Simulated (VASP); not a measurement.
Crystal: FeO.

```
Fe O
1.0
     0.00000    2.16600    2.16600
     2.16600    0.00000    2.16600
     2.16600    2.16600    0.00000
Fe O
1 1
Direct
  0.00000 0.00000 0.00000
  0.50000 0.50000 0.50000
```

Base run:

* Program: VASP 6.6.1
* Functional: PBE
* Potentials or basis: VASP PAW PBE potentials, release 64 (Fe, O)
* Cutoff: 600 eV
* k mesh: 9 × 9 × 9
* Occupations: fermi-dirac, width 0.05 eV
* Spin: collinear spin, ferromagnetic start
* Starting moments: [3.05, 0.0] μB
* Fixed moment: 3.05 μB
* Hubbard terms: Fe d U = 5.3 eV

Its results: pressure -8.8 GPa; site moments Fe +3.25; O -0.12 μB.

Q: The run is repeated on the same cell with these changes: fixed moment from 3.05 μB to 0.76 μB; moments at the start from [3.05, 0.0] to [0.76, 0.0]. What comes out?

A: Pressure -20.5 GPa; site moments Fe +0.84; O -0.07 μB.

Caveats: the cell stands under tension; the total moment is fixed, so each spin has its own Fermi level and the state may be an excited one; a cell with one magnetic atom can't hold antiferromagnetic order, which such compounds often take.

Timing: of two timed runs behind this (PBE+U single point; inputs of 2 atoms), the shorter needed 19 s of wall time and the longer 39 s, on one MPI rank of Intel Xeon (Emerald Rapids) or Intel Xeon 8481C. Launch command: `mpirun -np 1 vasp_std > vasp.out`. The hosts were shared, so the times are rough.
